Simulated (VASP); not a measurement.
# Er4Br (Cmmm) in VASP: single point with PBE

Aim: the single point of Er4Br with PBE.

All numbers are computed with VASP 6.6.1; they aren't measurements. Logs are shortened: lines on timing, memory, paths and dates and some standing lists are left out, and cuts for length are marked.

**1. The cell of the first run**

Symmetry: Cmmm, No. 65, orthorhombic system. Conventional cell: a = 7.964 Å, b = 10.537 Å, c = 3.557 Å, α = 90.00°, β = 90.00°, γ = 90.00°. Within 3.8 Å of Er (site symmetry m2m) lie 1 Br at 2.85 Å and 6 Er at 3.42 to 3.56 Å. Within 3.9 Å of Er (site symmetry 2mm) lie 2 Br at 2.95 Å and 7 Er at 3.27 to 3.56 Å. Within 3.8 Å of Br (site symmetry mmm) lie 6 Er at 2.85 to 2.95 Å and 2 Br at 3.56 Å.

The cell was generated, and may not be a known phase.

**2. Single point, PBE**

The input, INCAR:

```
PREC = Accurate ; ENCUT = 500
EDIFF = 1E-6 ; ISMEAR = 0
SIGMA = 0.2 ; LREAL = F
LASPH = T ; NELM = 200
ALGO = Normal ; ISIF = 2
LWAVE = F ; LCHARG = F
GGA = PE ; NBANDS = 30
GGA_COMPAT = F ; LMAXMIX = 6
```

The input, KPOINTS:

```
Automatic mesh
0
Gamma
  3 3 5
```

The input, POSCAR:

```
Er4Br
1.0
    3.9817846780     -5.2683068565      0.0000000000
    3.9817846780      5.2683068565      0.0000000000
    0.0000000000      0.0000000000      3.5568065692
Er Br
4 1
Direct
    0.7702338229      0.2297661771      0.5000000000
    0.2050406930      0.2050406930      0.0000000000
    0.7949593070      0.7949593070      0.0000000000
    0.2297661771      0.7702338229      0.5000000000
    0.5000000000      0.5000000000      0.5000000000
```

Potentials or basis: VASP PAW PBE potentials, release 64 (Er_3, Br), 4f in core.

The run is started by

```bash
$ cat potpaw_PBE.64/Er_3/POTCAR potpaw_PBE.64/Br/POTCAR > POTCAR
$ mpirun -np 1 vasp_std > vasp.out
```

OUTCAR:

```text
PREC = Accurate
   ENCUT = 500
   EDIFF = 1E-6
   ISMEAR = 0
   LREAL = F
   LASPH = T
   NELM = 200
   ISIF = 2
   GGA = PE

 ion  position               nearest neighbor table
   1  0.770  0.230  0.500-   5 2.85   3 3.42   2 3.42   2 3.42   3 3.42
   2  0.205  0.205  0.000-   5 2.95   5 2.95   3 3.27   1 3.42   1 3.42   4 3.42   4 3.42
   3  0.795  0.795  0.000-   5 2.95   5 2.95   2 3.27   1 3.42   1 3.42   4 3.42   4 3.42
   4  0.230  0.770  0.500-   5 2.85   3 3.42   2 3.42   2 3.42   3 3.42
   5  0.500  0.500  0.500-   1 2.85   4 2.85   3 2.95   2 2.95   2 2.95   3 2.95

  LATTYP: Found a base centered orthorhombic cell.
 ALAT       =     7.9635693560
 B/A-ratio  =     1.3231018959
 C/A-ratio  =     0.4466347200

  Lattice vectors:

 A1 = (   3.9817846780,  -5.2683068565,   0.0000000000)
 A2 = (   3.9817846780,   5.2683068565,   0.0000000000)
 A3 = (   0.0000000000,   0.0000000000,   3.5568065692)

Analysis of symmetry for initial positions (statically):
=====================================================================
 Subroutine PRICEL returns:
 Original cell was already a primitive cell.

 Routine SETGRP: Setting up the symmetry group for a
 base centered orthorhombic supercell.

 Subroutine GETGRP returns: Found  8 space group operations
 (whereof  8 operations were pure point group operations)
 out of a pool of  8 trial point group operations.

The static configuration has the point symmetry D_2h.

Analysis of symmetry for dynamics (positions and initial velocities):
=====================================================================
 Subroutine PRICEL returns:
 Original cell was already a primitive cell.

 Routine SETGRP: Setting up the symmetry group for a
 base centered orthorhombic supercell.

 Subroutine GETGRP returns: Found  8 space group operations
 (whereof  8 operations were pure point group operations)
 out of a pool of  8 trial point group operations.

The dynamic configuration has the point symmetry D_2h.

 Subroutine INISYM returns: Found  8 space group operations
 (whereof  8 operations are pure point group operations),
 and found     1 'primitive' translations

----------------------------------------------------------------------------------------

                                     Primitive cell

  volume of cell :     149.2241

  direct lattice vectors                    reciprocal lattice vectors
     3.981784678 -5.268306856  0.000000000     0.125571833 -0.094907152  0.000000000
     3.981784678  5.268306856  0.000000000     0.125571833  0.094907152  0.000000000
     0.000000000  0.000000000  3.556806569     0.000000000  0.000000000  0.281151078

  length of vectors
     6.603761531  6.603761531  3.556806569     0.157402836  0.157402836  0.281151078

  position of ions in fractional coordinates (direct lattice)
     0.770233823  0.229766177  0.500000000
     0.205040693  0.205040693  0.000000000
     0.794959307  0.794959307  0.000000000
     0.229766177  0.770233823  0.500000000
     0.500000000  0.500000000  0.500000000

  ion indices of the primitive-cell ions
   primitive index   ion index
                 1           1
                 2           2
                 3           3
                 4           4
                 5           5

----------------------------------------------------------------------------------------

 KPOINTS: Automatic mesh

Automatic generation of k-mesh.
 Grid dimensions read from file:
 generate k-points for:    3    3    5

 Generating k-lattice:

  Cartesian coordinates                     Fractional coordinates (reciprocal lattice)
     0.041857278 -0.031635717  0.000000000     0.333333333 -0.000000000  0.000000000
     0.041857278  0.031635717  0.000000000    -0.000000000  0.333333333  0.000000000
     0.000000000  0.000000000  0.056230216     0.000000000  0.000000000  0.200000000

  Length of vectors
     0.052467612  0.052467612  0.056230216

  Shift w.r.t. Gamma in fractional coordinates (k-lattice)
     0.000000000  0.000000000  0.000000000

 Subroutine IBZKPT returns following result:
 ===========================================

 Found     12 irreducible k-points:

 Following reciprocal coordinates:
            Coordinates               Weight
  0.000000  0.000000  0.000000      1.000000
  0.333333  0.000000  0.000000      4.000000
  0.333333  0.333333  0.000000      2.000000
 -0.333333  0.333333  0.000000      2.000000
  0.000000  0.000000  0.200000      2.000000
  0.333333  0.000000  0.200000      8.000000
  0.333333  0.333333  0.200000      4.000000
 -0.333333  0.333333  0.200000      4.000000
  0.000000  0.000000  0.400000      2.000000
  0.333333  0.000000  0.400000      8.000000
  0.333333  0.333333  0.400000      4.000000
 -0.333333  0.333333  0.400000      4.000000
   k-points           NKPTS =     12   k-points in BZ     NKDIM =     12   number of bands    NBANDS=     30
   number of dos      NEDOS =    301   number of ions     NIONS =      5
   total plane-waves  NPLWV =  64512
   dimension x,y,z NGX =    48 NGY =   48 NGZ =   28
   dimension x,y,z NGXF=    96 NGYF=   96 NGZF=   56
   ions per type =               4   1
   NGX,Y,Z   is equivalent  to a cutoff of  12.08, 12.08, 13.09 a.u.
   NGXF,Y,Z  is equivalent  to a cutoff of  24.17, 24.17, 26.17 a.u.
 SYSTEM =  unknown system
   PREC   = accura    normal or accurate (medium, high low for compatibility)
   ISTART =      0    job   : 0-new  1-cont  2-samecut
   ICHARG =      2    charge: 1-file 2-atom 10-const
   ISPIN  =      1    spin polarized calculation?
   LNONCOLLINEAR =      F non collinear calculations
   LSORBIT =      F    spin-orbit coupling
   LASPH  =      T    aspherical Exc in radial PAW
   ENCUT  =  500.0 eV  36.75 Ry    6.06 a.u.  12.04 12.04  6.48*2*pi/ulx,y,z
   NELM   =    200;   NELMIN=  2; NELMDL= -5     # of ELM steps
   EDIFF  = 0.1E-05   stopping-criterion for ELM
   LREAL  =      F    real-space projection
   EDIFFG = 0.1E-04   stopping-criterion for IOM
   NSW    =      0    number of steps for IOM
   IBRION =     -1    ionic relax: 0-MD 1-quasi-New 2-CG
   NFREE  =      0    steps in history (QN), initial steepest desc. (CG)
   ISIF   =      2    stress and relaxation
   ISYM   =      2    0-nonsym 1-usesym 2-fastsym
   POTIM  = 0.5000    time-step for ionic-motion
   TEBEG  =    0.0;   TEEND  =   0.0 temperature during run
   PSTRESS=    0.0 pullay stress
   NELECT =      43.0000    total number of electrons
   NUPDOWN=      -1.0000    fix difference up-down
   EMIN   =  10.00;   EMAX   =-10.00  energy-range for DOS
   EFERMI =   0.00;   METHOD = LEGACY
   ISMEAR =     0;   SIGMA  =   0.20  broadening in eV -4-tet -1-fermi 0-gaus
   EFERMI_NEDOS =   21; number of points for ismear=-14 and -15
   IALGO  =     38    algorithm
   IMIX   =      4    mixing-type and parameters
     AMIX     =   0.40;   BMIX     =  1.00
     AMIX_MAG =   1.60;   BMIX_MAG =  1.00
  volume/ion in A,a.u.               =      29.84       201.40
  Fermi-wavevector in a.u.,A,eV,Ry     =   1.081313  2.043385 15.908436  1.169237
  Thomas-Fermi vector in A             =   2.217326
   LORBIT       =      0    0 simple, 1 ext, 2 COOP (PROOUT), +10 PAW based schemes
   GGA     = PE    functional components
   LHFCALC =     F    Hartree Fock is set to
   AEXX    =    0.0000 exact exchange contribution
   IVDW    =     0    specifies the selected vdW correction
   LEPSILON=     F    determine dielectric tensor
   LRPA    =     F    only Hartree local field effects (RPA)
 non-spin polarized calculation
 Gauss-broadening in eV      SIGMA  =   0.20
  energy-cutoff  :      500.00
  volume of cell :      149.22
 maximum number of plane-waves:      3817
   NGX = 25   NGY = 25   NGZ = 13

 number of electron      42.9999996 magnetization

 Free energy of the ion-electron system (eV)
  ---------------------------------------------------
  ext. energy  EPLUGINS =         0.00000000
  ---------------------------------------------------
  free energy    TOTEN  =       -21.22199098 eV

  energy without entropy =      -21.12358514  energy(sigma->0) =      -21.17278806

 E-fermi :   3.3224     XC(G=0):  -9.7063

 val. band max:        3.3036543213   @ k =   0.3333   0.3333   0.0000
 cond. band min:       3.3600417741   @ k =  -0.3333   0.3333   0.2000
 fundamental gap:      0.0563874528
 Fermi energy:         3.3224057665

 k-point     1 :       0.0000    0.0000    0.0000
  band No.  band energies     occupation
      1     -21.8312      2.00000
      2     -21.7070      2.00000
      3     -21.6312      2.00000
      4     -21.4915      2.00000
      5     -21.4225      2.00000
      6     -21.4200      2.00000
[... 22 lines left out ...]
     29       6.0542      0.00000
     30       6.1853      0.00000

 k-point     2 :       0.3333    0.0000    0.0000
  band No.  band energies     occupation
      1     -21.7793      2.00000
      2     -21.6962      2.00000
      3     -21.5952      2.00000
      4     -21.5059      2.00000
      5     -21.4523      2.00000
      6     -21.4123      2.00000
[... 22 lines left out ...]
     29       6.0049      0.00000
     30       6.1641      0.00000

 k-point     3 :       0.3333    0.3333    0.0000
  band No.  band energies     occupation
      1     -21.7361      2.00000
      2     -21.6650      2.00000
      3     -21.5545      2.00000
      4     -21.5449      2.00000
      5     -21.5035      2.00000
      6     -21.4048      2.00000
[... 22 lines left out ...]
     29       6.2540      0.00000
     30       6.2719      0.00000

 k-point     4 :      -0.3333    0.3333    0.0000
  band No.  band energies     occupation
      1     -21.7552      2.00000
      2     -21.6759      2.00000
      3     -21.5794      2.00000
      4     -21.5004      2.00000
      5     -21.4994      2.00000
      6     -21.4059      2.00000
[... 22 lines left out ...]
     29       6.1433      0.00000
     30       6.1552      0.00000

 k-point     5 :       0.0000    0.0000    0.2000
  band No.  band energies     occupation
      1     -21.7842      2.00000
      2     -21.6713      2.00000
      3     -21.5944      2.00000
      4     -21.5432      2.00000
      5     -21.4897      2.00000
      6     -21.4643      2.00000
[... 22 lines left out ...]
     29       5.7760      0.00000
     30       5.9891      0.00000

 k-point     6 :       0.3333    0.0000    0.2000
  band No.  band energies     occupation
      1     -21.7462      2.00000
      2     -21.6677      2.00000
      3     -21.5664      2.00000
      4     -21.5573      2.00000
      5     -21.5078      2.00000
      6     -21.4779      2.00000
[... 22 lines left out ...]
     29       5.7638      0.00000
     30       6.0945      0.00000

 k-point     7 :       0.3333    0.3333    0.2000
  band No.  band energies     occupation
      1     -21.7215      2.00000
      2     -21.6413      2.00000
      3     -21.5998      2.00000
      4     -21.5384      2.00000
      5     -21.5286      2.00000
      6     -21.4785      2.00000
[... 22 lines left out ...]
     29       5.9853      0.00000
     30       6.1865      0.00000

 k-point     8 :      -0.3333    0.3333    0.2000
  band No.  band energies     occupation
      1     -21.7292      2.00000
      2     -21.6687      2.00000
      3     -21.5773      2.00000
      4     -21.5689      2.00000
      5     -21.4934      2.00000
      6     -21.4864      2.00000
[... 22 lines left out ...]
     29       5.8517      0.00000
     30       6.4511      0.00000

 k-point     9 :       0.0000    0.0000    0.4000
  band No.  band energies     occupation
      1     -21.7092      2.00000
      2     -21.6801      2.00000
      3     -21.6548      2.00000
      4     -21.5834      2.00000
      5     -21.5650      2.00000
      6     -21.5238      2.00000
[... 22 lines left out ...]
     29       5.8847      0.00000
     30       6.3511      0.00000

 k-point    10 :       0.3333    0.0000    0.4000
  band No.  band energies     occupation
      1     -21.7186      2.00000
      2     -21.6948      2.00000
      3     -21.6679      2.00000
      4     -21.6269      2.00000
      5     -21.5601      2.00000
      6     -21.5049      2.00000
[... 22 lines left out ...]
     29       5.9341      0.00000
     30       6.5614      0.00000

 k-point    11 :       0.3333    0.3333    0.4000
  band No.  band energies     occupation
      1     -21.7521      2.00000
      2     -21.7078      2.00000
      3     -21.6796      2.00000
      4     -21.6319      2.00000
      5     -21.5584      2.00000
      6     -21.4830      2.00000
[... 22 lines left out ...]
     29       6.0138      0.00000
     30       6.0514      0.00000

 k-point    12 :      -0.3333    0.3333    0.4000
  band No.  band energies     occupation
      1     -21.7529      2.00000
      2     -21.7160      2.00000
      3     -21.6790      2.00000
      4     -21.6320      2.00000
      5     -21.5658      2.00000
      6     -21.4842      2.00000
[... 22 lines left out ...]
     29       6.2861      0.00000
     30       6.3583      0.00000

------------------------ aborting loop because EDIFF is reached ----------------------------------------

  FORCE on cell =-STRESS in cart. coord.  units (eV):
  Direction    XX          YY          ZZ          XY          YZ          ZX
  --------------------------------------------------------------------------------------
  -------------------------------------------------------------------------------------
  Total        0.3332278      0.6430172      0.3847153     -0.0000000      0.0000000      0.0000000
  in kB        3.5777726      6.9038932      4.1305798     -0.0000000      0.0000000      0.0000000
  external PRESSURE =       4.8707485 kB  Pullay stress =       0.0000000 kB

 VOLUME and BASIS-vectors are now :
 -----------------------------------------------------------------------------
  energy-cutoff  :      500.00
  volume of cell :      149.22
      direct lattice vectors                 reciprocal lattice vectors
     3.981784678 -5.268306856  0.000000000     0.125571833 -0.094907152  0.000000000
     3.981784678  5.268306856  0.000000000     0.125571833  0.094907152  0.000000000
     0.000000000  0.000000000  3.556806569     0.000000000  0.000000000  0.281151078

 POSITION                                       TOTAL-FORCE (eV/Angst)
 -----------------------------------------------------------------------------------
      3.98178     -2.84735      1.77840         0.000000      0.023712      0.000000
      1.63286      0.00000      0.00000         0.052497      0.000000     -0.000000
      6.33071      0.00000      0.00000        -0.052497      0.000000     -0.000000
      3.98178      2.84735      1.77840         0.000000     -0.023712     -0.000000
      3.98178      0.00000      1.77840         0.000000      0.000000     -0.000000
 -----------------------------------------------------------------------------------
    total drift:                               -0.000000     -0.000000     -0.000000

  FREE ENERGIE OF THE ION-ELECTRON SYSTEM (eV)
  ---------------------------------------------------
  free  energy   TOTEN  =       -21.2219909844 eV

  energy  without entropy=      -21.1235851388  energy(sigma->0) =      -21.17278806
```

Run time: 49 s. Hardware: 1 thread of Intel Xeon 6975P-C (Granite Rapids), shared host; peak memory 0.25 GiB.

What came out:

| Quantity | Value |
| --- | --- |
| Free energy | -21.2220 eV |
| Pressure | 0.5 GPa |
| Largest force | 0.052 eV/Å |
| Band gap on the k mesh | zero (an odd number of electrons rules out a gap without spin polarisation) |

Forces in eV/Å, atoms in the order of the input:
```
Er   0.000  0.024  0.000
Er   0.052  0.000  0.000
Er  -0.052  0.000  0.000
Er   0.000 -0.024  0.000
Br   0.000  0.000  0.000
```

Caveat: spin-orbit coupling is left out, which moves the levels of the heavy elements; the 4f electrons are frozen in the core, so they carry no moment and show no levels; an odd number of electrons without spin polarisation forces a metal; a magnetic or distorted state may lie lower; the run has no spin polarisation. Spin polarisation is off, so any magnetic state and its effect on volume and gap are missing.

The gap in the log of VASP goes by the Fermi energy; the results here count the filled bands.